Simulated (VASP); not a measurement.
A run of VASP 6.6.1 is set up as follows.

INCAR

```
  ALGO = Normal
  EDIFF = 1E-6
  ENCUT = 820
  GGA = PE
  GGA_COMPAT = F
  ISIF = 2
  ISMEAR = 0
  ISPIN = 2
  LASPH = T
  LCHARG = F
  LDAU = T
  LDAUJ = 0 0
  LDAUL = 2 -1
  LDAUPRINT = 1
  LDAUTYPE = 2
  LDAUU = 8 0
  LMAXMIX = 4
  LORBIT = 11
  LREAL = F
  LWAVE = F
  MAGMOM = 0 0 0 0
  NBANDS = 37
  NELM = 200
  PREC = Accurate
  SIGMA = 0.05
```

File KPOINTS:

```
k-points
0
Gamma
  7 7 4
```

Contents of POSCAR:

```
CuO
1.0
    3.1795331000      0.0000000000      0.0000000000
   -1.5897665500      2.7535564400      0.0000000000
    0.0000000000      0.0000000000      4.4314907300
Cu O
2 2
Direct
    0.0000000000      0.0000000000      0.0000000000
    0.0000000000      0.0000000000      0.5000000000
    0.3333333333      0.6666666667      0.2500000000
    0.6666666667      0.3333333333      0.7500000000
```

Potentials or basis: VASP PAW PBE potentials, release 64 (Cu_sv_GW, O).

The run is started by

```bash
$ cat potpaw_PBE.64/Cu_sv_GW/POTCAR potpaw_PBE.64/O/POTCAR > POTCAR
$ mpirun -np 1 vasp_std > vasp.out
```

Q: Predict the net moment.

A: 0.00 μB per cell.

Q: What does it give for the pressure?

A: 2.4 GPa.

Eigenvalues of the final occupation matrices:
```tsv
site	spin	trace	eigenvalues
site 1 d	1	4.56	0.87 0.87 0.93 0.95 0.95
site 1 d	2	4.56	0.87 0.87 0.93 0.95 0.95
site 2 d	1	4.56	0.87 0.87 0.93 0.95 0.95
site 2 d	2	4.56	0.87 0.87 0.93 0.95 0.95
```

Caveat: the stress differs along the axes, from -12 to 31 GPa.

Cost: the PBE+U single point behind this (4 atoms in its input) took 3.9 min of wall time on one MPI rank of Intel Xeon Platinum 8375C (Ice Lake). The host was shared with other jobs.
